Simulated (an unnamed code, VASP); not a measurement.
# One calculation of SrTiO3, two programs

```
CELL_PARAMETERS angstrom
3.89112 0.00000 0.00000
0.00000 3.89112 0.00000
0.00000 0.00000 3.89112
ATOMIC_POSITIONS crystal
Sr 0.50000 0.50000 0.50000
Ti 0.00000 0.00000 0.00000
O 0.50000 0.00000 0.00000
O 0.00000 0.50000 0.00000
O 0.00000 0.00000 0.50000
```

Alike in both runs: functional PBEsol; k mesh 8 × 8 × 8; no spin polarisation.

The unnamed code relaxed the structure, and its values are those at the end. VASP's run is a single point on that final structure, the one shown.

```csv
,VASP,unnamed code
version,VASP 6.6.1,unnamed code
potentials or method,"VASP PAW PBE potentials, release 64 (Sr_sv, Ti_sv, O)","scalar-relativistic, plane waves, PAW"
plane-wave cutoff (eV),520,420
occupations,"gaussian, width 0.01 eV",fixed
valence electrons in the cell,40,40
```

```csv
,VASP,unnamed code,unnamed code less VASP
gap on the k mesh at the Fermi level (eV),1.82,1.85,+0.032
least direct gap on the mesh (eV),2.17,2.19,+0.021
pressure (GPa),0.7,0.0,-0.67
```

VASP's potentials were made for PBE, not for PBEsol.

Run times:

|  | unnamed code | VASP |
| --- | --- | --- |
| wall time | 3.6 s | not given |
| run on | 2 threads | 1 core |
| processor | Intel Xeon 6975P-C (Granite Rapids) | Intel Xeon 6975P-C (Granite Rapids) |
| launch command | `dft run input.yaml --threads 2 --pin off --max-ram 5120MiB --backend cpu --events-out ev --progress --plain --runs-dir out` | `mpirun -np 1 vasp_std > vasp.out` |

Each run was timed once on a host shared with other jobs, which can slow it. The unnamed code's time covers its whole relaxation, of 2 steps. The unnamed code was a development build. These times show the scale of the cost.
